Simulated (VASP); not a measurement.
# Sn (Im-3m) in VASP: notebook

Aim: see how the results for Sn move with the level of theory and the settings. Levels: PBEsol, r2SCAN. Tasks: single point.

Program: VASP 6.6.1. These are calculated values, not measurements. Logs are shortened: lines on timing, memory, paths and dates and some standing lists are left out, and cuts for length are marked.

### 1 The cell of the first run

The structure is cubic, space group Im-3m (No. 229). Conventional cell: a = 3.806 Å, b = 3.806 Å, c = 3.806 Å, α = 90.00°, β = 90.00°, γ = 90.00°. Sn (site symmetry m-3m) has 14 Sn at 3.30 to 3.81 Å within 4.3 Å.

### 2 Single point, PBEsol

Contents of INCAR:

```
SYSTEM = Sn
  PREC = Accurate
  ENCUT = 500
  EDIFF = 1E-6
  ISMEAR = -1
  SIGMA = 0.03
  LREAL = .FALSE.
  LASPH = .TRUE.
  NELM = 120
  ALGO = Normal
  ISIF = 2
  LWAVE = .FALSE.
  LCHARG = .TRUE.
  GGA = PS
  LELF = .TRUE.
  LVHAR = .TRUE.
  NBANDS = 13
  GGA_COMPAT = .FALSE.
```

Contents of KPOINTS:

```
Automatic mesh
0
G
  15 15 15
  0 0 0
```

Contents of POSCAR:

```
Sn
1.0
   -1.9031242745      1.9031242745      1.9031242745
    1.9031242745     -1.9031242745      1.9031242745
    1.9031242745      1.9031242745     -1.9031242745
Sn
1
Direct
    0.0000000000      0.0000000000      0.0000000000
```

Potentials or basis: VASP PAW PBE potentials, release 64 (Sn_d).

Run with:

```sh
cat potpaw_PBE.64/Sn_d/POTCAR > POTCAR
mpirun -np 1 vasp_std > vasp.out
```

OUTCAR:

```text
SYSTEM = Sn
   PREC = Accurate
   ENCUT = 500
   EDIFF = 1E-6
   ISMEAR = -1
   LREAL = .FALSE.
   LASPH = .TRUE.
   NELM = 120
   ISIF = 2
   GGA = PS

 ion  position               nearest neighbor table
   1  0.000  0.000  0.000-

  LATTYP: Found a body centered cubic cell.
 ALAT       =     3.8062485490

  Lattice vectors:

 A1 = (  -1.9031242745,   1.9031242745,   1.9031242745)
 A2 = (   1.9031242745,  -1.9031242745,   1.9031242745)
 A3 = (   1.9031242745,   1.9031242745,  -1.9031242745)

Analysis of symmetry for initial positions (statically):
=====================================================================
 Subroutine PRICEL returns:
 Original cell was already a primitive cell.

 Routine SETGRP: Setting up the symmetry group for a
 body centered cubic supercell.

 Subroutine GETGRP returns: Found 48 space group operations
 (whereof 48 operations were pure point group operations)
 out of a pool of 48 trial point group operations.

The static configuration has the point symmetry O_h .

Analysis of symmetry for dynamics (positions and initial velocities):
=====================================================================
 Subroutine PRICEL returns:
 Original cell was already a primitive cell.

 Routine SETGRP: Setting up the symmetry group for a
 body centered cubic supercell.

 Subroutine GETGRP returns: Found 48 space group operations
 (whereof 48 operations were pure point group operations)
 out of a pool of 48 trial point group operations.

The dynamic configuration has the point symmetry O_h .

 Subroutine INISYM returns: Found 48 space group operations
 (whereof 48 operations are pure point group operations),
 and found     1 'primitive' translations

----------------------------------------------------------------------------------------

                                     Primitive cell

  volume of cell :      27.5716

  direct lattice vectors                    reciprocal lattice vectors
    -1.903124275  1.903124275  1.903124275     0.000000000  0.262725880  0.262725880
     1.903124275 -1.903124275  1.903124275     0.262725880  0.000000000  0.262725880
     1.903124275  1.903124275 -1.903124275     0.262725880  0.262725880  0.000000000

  length of vectors
     3.296307937  3.296307937  3.296307937     0.371550503  0.371550503  0.371550503

  position of ions in fractional coordinates (direct lattice)
     0.000000000  0.000000000  0.000000000
[... 81 lines left out ...]
   NFREE  =      0    steps in history (QN), initial steepest desc. (CG)
   ISIF   =      2    stress and relaxation
   ISYM   =      2    0-nonsym 1-usesym 2-fastsym
   POTIM  = 0.5000    time-step for ionic-motion
   TEBEG  =    0.0;   TEEND  =   0.0 temperature during run
   PSTRESS=    0.0 pullay stress
   NELECT =      14.0000    total number of electrons
   NUPDOWN=      -1.0000    fix difference up-down
   EMIN   =  10.00;   EMAX   =-10.00  energy-range for DOS
   EFERMI =   0.00;   METHOD = LEGACY
   ISMEAR =    -1;   SIGMA  =   0.03  broadening in eV -4-tet -1-fermi 0-gaus
   EFERMI_NEDOS =   21; number of points for ismear=-14 and -15
   IALGO  =     38    algorithm
   IMIX   =      4    mixing-type and parameters
     AMIX     =   0.40;   BMIX     =  1.00
     AMIX_MAG =   1.60;   BMIX_MAG =  1.00
  volume/ion in A,a.u.               =      27.57       186.06
  Fermi-wavevector in a.u.,A,eV,Ry     =   1.306062  2.468099 23.208780  1.705797
  Thomas-Fermi vector in A             =   2.436889
   LORBIT       =      0    0 simple, 1 ext, 2 COOP (PROOUT), +10 PAW based schemes
   GGA     = PS    functional components
   LHFCALC =     F    Hartree Fock is set to
   AEXX    =    0.0000 exact exchange contribution
   IVDW    =     0    specifies the selected vdW correction
   LEPSILON=     F    determine dielectric tensor
   LRPA    =     F    only Hartree local field effects (RPA)
 non-spin polarized calculation
  energy-cutoff  :      500.00
  volume of cell :       27.57
 maximum number of plane-waves:       715
   NGX = 13   NGY = 13   NGZ = 13

 number of electron      14.0000005 magnetization

 Free energy of the ion-electron system (eV)
  ---------------------------------------------------
  ext. energy  EPLUGINS =         0.00000000
  ---------------------------------------------------
  free energy    TOTEN  =        -4.21496015 eV

  energy without entropy =       -4.21219111  energy(sigma->0) =       -4.21357563

 E-fermi :   7.7636     XC(G=0): -10.4392

 val. band max:        7.7560462780   @ k =   0.2667   0.0667   0.0000
 cond. band min:       7.7697436615   @ k =   0.2000   0.2000   0.2000
 fundamental gap:      0.0136973835
 Fermi energy:         7.7635836538

 k-point     1 :       0.0000    0.0000    0.0000
  band No.  band energies     occupation
      1     -13.6856      2.00000
      2     -13.6856      2.00000
      3     -13.6856      2.00000
      4     -13.5517      2.00000
      5     -13.5517      2.00000
      6      -3.2393      2.00000
      7      15.5742      0.00000
      8      15.5742      0.00000
      9      15.5742      0.00000
     10      19.8474      0.00000
     11      19.8474      0.00000
     12      19.8474      0.00000
     13      20.4040      0.00000
[... 354 lines left out ...]
  band No.  band energies     occupation
      1     -13.7045      2.00000
      2     -13.6375      2.00000
      3     -13.5723      2.00000
      4     -13.5587      2.00000
      5     -13.5019      2.00000
      6       1.8358      2.00000
      7       4.1101      2.00000
      8       7.8509      0.10337
      9      11.9724      0.00000
     10      17.2867      0.00000
     11      20.3397      0.00000
     12      21.4311      0.00000
     13      21.5650      0.00000

 [... further k-points ...]

------------------------ aborting loop because EDIFF is reached ----------------------------------------

  FORCE on cell =-STRESS in cart. coord.  units (eV):
  Direction    XX          YY          ZZ          XY          YZ          ZX
  --------------------------------------------------------------------------------------
  -------------------------------------------------------------------------------------
  Total       -0.4718948     -0.4718948     -0.4718948     -0.0000000      0.0000000      0.0000000
  in kB      -27.4216972    -27.4216972    -27.4216972     -0.0000000      0.0000000      0.0000000
  external PRESSURE =     -27.4216972 kB  Pullay stress =       0.0000000 kB

 VOLUME and BASIS-vectors are now :
 -----------------------------------------------------------------------------
  energy-cutoff  :      500.00
  volume of cell :       27.57
      direct lattice vectors                 reciprocal lattice vectors
    -1.903124275  1.903124275  1.903124275     0.000000000  0.262725880  0.262725880
     1.903124275 -1.903124275  1.903124275     0.262725880  0.000000000  0.262725880
     1.903124275  1.903124275 -1.903124275     0.262725880  0.262725880  0.000000000

 POSITION                                       TOTAL-FORCE (eV/Angst)
 -----------------------------------------------------------------------------------
      0.00000      0.00000      0.00000        -0.000000     -0.000000      0.000000
 -----------------------------------------------------------------------------------
    total drift:                                0.000000      0.000000     -0.000000

  FREE ENERGIE OF THE ION-ELECTRON SYSTEM (eV)
  ---------------------------------------------------
  free  energy   TOTEN  =        -4.2149601475 eV

  energy  without entropy=       -4.2121911118  energy(sigma->0) =       -4.21357563
```

OSZICAR:

```text
N       E                     dE             d eps       ncg     rms          rms(c)
DAV:   1     0.790646438300E+02    0.79065E+02   -0.70515E+03  3229   0.155E+03
DAV:   2     0.123474183190E+01   -0.77830E+02   -0.75324E+02  3290   0.330E+02
DAV:   3    -0.412372554691E+01   -0.53585E+01   -0.53407E+01  3756   0.723E+01
DAV:   4    -0.423172553836E+01   -0.10800E+00   -0.10798E+00  3633   0.109E+01
DAV:   5    -0.423545462356E+01   -0.37291E-02   -0.37290E-02  4057   0.197E+00    0.132E+00
DAV:   6    -0.421969272653E+01    0.15762E-01   -0.17451E-02  3920   0.231E+00    0.702E-01
DAV:   7    -0.421522752131E+01    0.44652E-02   -0.93377E-03  3890   0.159E+00    0.117E-01
DAV:   8    -0.421495880707E+01    0.26871E-03   -0.70207E-04  3888   0.450E-01    0.200E-02
DAV:   9    -0.421495954387E+01   -0.73680E-06   -0.12549E-05  4243   0.410E-02    0.125E-02
DAV:  10    -0.421496014751E+01   -0.60364E-06   -0.91344E-07  2746   0.953E-03
   1 F= -.42149601E+01 E0= -.42135756E+01  d E =-.276904E-02
```

It took 21 s on 1 thread of Intel Xeon 8259CL, shared host; peak memory 0.16 GiB.

What came out:

| Item | Value |
| --- | --- |
| Free energy | -4.2150 eV |
| Pressure | -2.7 GPa |
| Band gap on the k mesh | zero (band 7 reaches 15.57 eV, above the bottom of band 8 at 5.34 eV) |

Caveat: the PAW data sets were made with another functional, which shifts forces and pressure a little; spin-orbit coupling is left out, which moves the levels of the heavy elements.

### 3 Single point, r2SCAN

POSCAR is that of step 2.

Contents of INCAR.step1:

```
SYSTEM = Sn
PREC = Accurate
ENCUT = 550
ISMEAR = -1
SIGMA = 0.03
LREAL = .False.
LASPH = .True.
NELM = 120
NBANDS = 13
GGA = PE
ALGO = Normal
EDIFF = 1E-5
LWAVE = .True.
LCHARG = .False.
GGA_COMPAT = .False.
```

Contents of INCAR.step2:

```
SYSTEM = Sn
PREC = Accurate
ENCUT = 550
EDIFF = 1E-6
ISMEAR = -1
SIGMA = 0.03
LREAL = .False.
LASPH = .True.
NELM = 120
ALGO = Normal
ISIF = 2
LWAVE = .False.
LCHARG = .False.
METAGGA = R2SCAN
LMIXTAU = .True.
NBANDS = 13
ISTART = 1
GGA_COMPAT = .False.
```

Contents of KPOINTS:

```
regular mesh
0
Gamma
  15 15 15
  0 0 0
```

Potentials or basis: VASP PAW PBE potentials, release 64 (Sn_d).

Run with:

```sh
cat potpaw_PBE.64/Sn_d/POTCAR > POTCAR
cp INCAR.step1 INCAR
mpirun -np 1 vasp_std > vasp.out
cp INCAR.step2 INCAR
mpirun -np 1 vasp_std > vasp.out
```

OUTCAR:

```text
SYSTEM = Sn
   PREC = Accurate
   ENCUT = 550
   EDIFF = 1E-6
   ISMEAR = -1
   LREAL = .False.
   LASPH = .True.
   NELM = 120
   ISIF = 2
   METAGGA = R2SCAN
   ISTART = 1

 ion  position               nearest neighbor table
   1  0.000  0.000  0.000-

  LATTYP: Found a body centered cubic cell.
 ALAT       =     3.8062485490

  Lattice vectors:

 A1 = (  -1.9031242745,   1.9031242745,   1.9031242745)
 A2 = (   1.9031242745,  -1.9031242745,   1.9031242745)
 A3 = (   1.9031242745,   1.9031242745,  -1.9031242745)

Analysis of symmetry for initial positions (statically):
=====================================================================
 Subroutine PRICEL returns:
 Original cell was already a primitive cell.

 Routine SETGRP: Setting up the symmetry group for a
 body centered cubic supercell.

 Subroutine GETGRP returns: Found 48 space group operations
 (whereof 48 operations were pure point group operations)
 out of a pool of 48 trial point group operations.

The static configuration has the point symmetry O_h .

Analysis of symmetry for dynamics (positions and initial velocities):
=====================================================================
 Subroutine PRICEL returns:
 Original cell was already a primitive cell.

 Routine SETGRP: Setting up the symmetry group for a
 body centered cubic supercell.

 Subroutine GETGRP returns: Found 48 space group operations
 (whereof 48 operations were pure point group operations)
 out of a pool of 48 trial point group operations.

The dynamic configuration has the point symmetry O_h .

 Subroutine INISYM returns: Found 48 space group operations
 (whereof 48 operations are pure point group operations),
 and found     1 'primitive' translations

[... 116 lines left out ...]
   LORBIT       =      0    0 simple, 1 ext, 2 COOP (PROOUT), +10 PAW based schemes
   METAGGA = R2SCAN    functional components
   LHFCALC =     F    Hartree Fock is set to
   AEXX    =    0.0000 exact exchange contribution
   IVDW    =     0    specifies the selected vdW correction
   LEPSILON=     F    determine dielectric tensor
   LRPA    =     F    only Hartree local field effects (RPA)
 non-spin polarized calculation
  energy-cutoff  :      550.00
  volume of cell :       27.57
 maximum number of plane-waves:       820
 NGX is ok and might be reduce to    28
   NGX = 13   NGY = 13   NGZ = 13

 number of electron      13.9999996 magnetization

 Free energy of the ion-electron system (eV)
  ---------------------------------------------------
  ext. energy  EPLUGINS =         0.00000000
  ---------------------------------------------------
  free energy    TOTEN  =       -24.49732969 eV

  energy without entropy =      -24.49481989  energy(sigma->0) =      -24.49607479

 E-fermi :   7.8872     XC(G=0): -11.1850

 val. band max:        7.8829579569   @ k =   0.2000   0.2000   0.2000
 cond. band min:       7.9047055754   @ k =   0.2667   0.0667   0.0000
 fundamental gap:      0.0217476186
 Fermi energy:         7.8872420186

 k-point     1 :       0.0000    0.0000    0.0000
  band No.  band energies     occupation
      1     -14.4043      2.00000
      2     -14.4043      2.00000
      3     -14.4043      2.00000
      4     -14.2579      2.00000
      5     -14.2579      2.00000
      6      -3.6840      2.00000
      7      16.1514      0.00000
      8      16.1514      0.00000
      9      16.1514      0.00000
     10      20.7451      0.00000
     11      20.7451      0.00000
     12      20.7451      0.00000
     13      20.9721      0.00000
[... 354 lines left out ...]
  band No.  band energies     occupation
      1     -14.4250      2.00000
      2     -14.3520      2.00000
      3     -14.2814      2.00000
      4     -14.2668      2.00000
      5     -14.2058      2.00000
      6       1.7498      2.00000
      7       3.9975      2.00000
      8       7.9639      0.14434
      9      12.3430      0.00000
     10      17.9787      0.00000
     11      21.1775      0.00000
     12      22.3826      0.00000
     13      22.5298      0.00000

 [... further k-points ...]

------------------------ aborting loop because EDIFF is reached ----------------------------------------

  FORCE on cell =-STRESS in cart. coord.  units (eV):
  Direction    XX          YY          ZZ          XY          YZ          ZX
  --------------------------------------------------------------------------------------
  -------------------------------------------------------------------------------------
  Total       -0.2239642     -0.2239642     -0.2239642     -0.0000000     -0.0000000      0.0000000
  in kB      -13.0145072    -13.0145072    -13.0145072     -0.0000000     -0.0000000      0.0000000
  external PRESSURE =     -13.0145072 kB  Pullay stress =       0.0000000 kB

 VOLUME and BASIS-vectors are now :
 -----------------------------------------------------------------------------
  energy-cutoff  :      550.00
  volume of cell :       27.57
      direct lattice vectors                 reciprocal lattice vectors
    -1.903124275  1.903124275  1.903124275     0.000000000  0.262725880  0.262725880
     1.903124275 -1.903124275  1.903124275     0.262725880  0.000000000  0.262725880
     1.903124275  1.903124275 -1.903124275     0.262725880  0.262725880  0.000000000

 POSITION                                       TOTAL-FORCE (eV/Angst)
 -----------------------------------------------------------------------------------
      0.00000      0.00000      0.00000         0.000000     -0.000000      0.000000
 -----------------------------------------------------------------------------------
    total drift:                               -0.000000     -0.000000     -0.000000

  FREE ENERGIE OF THE ION-ELECTRON SYSTEM (eV)
  ---------------------------------------------------
  free  energy   TOTEN  =       -24.4973296888 eV

  energy  without entropy=      -24.4948198877  energy(sigma->0) =      -24.49607479
```

OUTCAR.step1:

```text
SYSTEM = Sn
   PREC = Accurate
   ENCUT = 550
   ISMEAR = -1
   LREAL = .False.
   LASPH = .True.
[... 601 lines left out ...]
 -----------------------------------------------------------------------------------
      0.00000      0.00000      0.00000         0.000000      0.000000      0.000000
 -----------------------------------------------------------------------------------
    total drift:                               -0.000000     -0.000000     -0.000000

  FREE ENERGIE OF THE ION-ELECTRON SYSTEM (eV)
  ---------------------------------------------------
  free  energy   TOTEN  =        -3.7715914648 eV

  energy  without entropy=       -3.7688024106  energy(sigma->0) =       -3.77019694
```

OSZICAR.step1:

```text
N       E                     dE             d eps       ncg     rms          rms(c)
DAV:   1     0.825580517883E+02    0.82558E+02   -0.74224E+03  3193   0.165E+03
DAV:   2     0.218347412104E+01   -0.80375E+02   -0.77839E+02  3265   0.346E+02
DAV:   3    -0.365865265791E+01   -0.58421E+01   -0.58132E+01  3717   0.749E+01
DAV:   4    -0.378003899026E+01   -0.12139E+00   -0.12135E+00  3746   0.114E+01
DAV:   5    -0.378424102406E+01   -0.42020E-02   -0.42020E-02  4008   0.209E+00    0.129E+00
DAV:   6    -0.377470075815E+01    0.95403E-02   -0.10628E-02  4032   0.175E+00    0.716E-01
DAV:   7    -0.377170734257E+01    0.29934E-02   -0.68284E-03  3890   0.134E+00    0.984E-02
DAV:   8    -0.377159117689E+01    0.11617E-03   -0.67249E-04  3890   0.428E-01    0.228E-02
DAV:   9    -0.377159146481E+01   -0.28792E-06   -0.90967E-06  2851   0.408E-02
   1 F= -.37715915E+01 E0= -.37701969E+01  d E =-.278905E-02
```

Wall time 5.1 min (1 thread of Intel Xeon 8259CL, shared host); peak memory 0.19 GiB.

Results:

| Quantity | Value |
| --- | --- |
| Free energy | -24.4973 eV |
| Pressure | -1.3 GPa |
| Band gap on the k mesh | zero (band 7 reaches 16.15 eV, above the bottom of band 8 at 5.29 eV) |

Caveat: the PAW data sets were made with another functional, which shifts forces and pressure a little; spin-orbit coupling is left out, which moves the levels of the heavy elements.
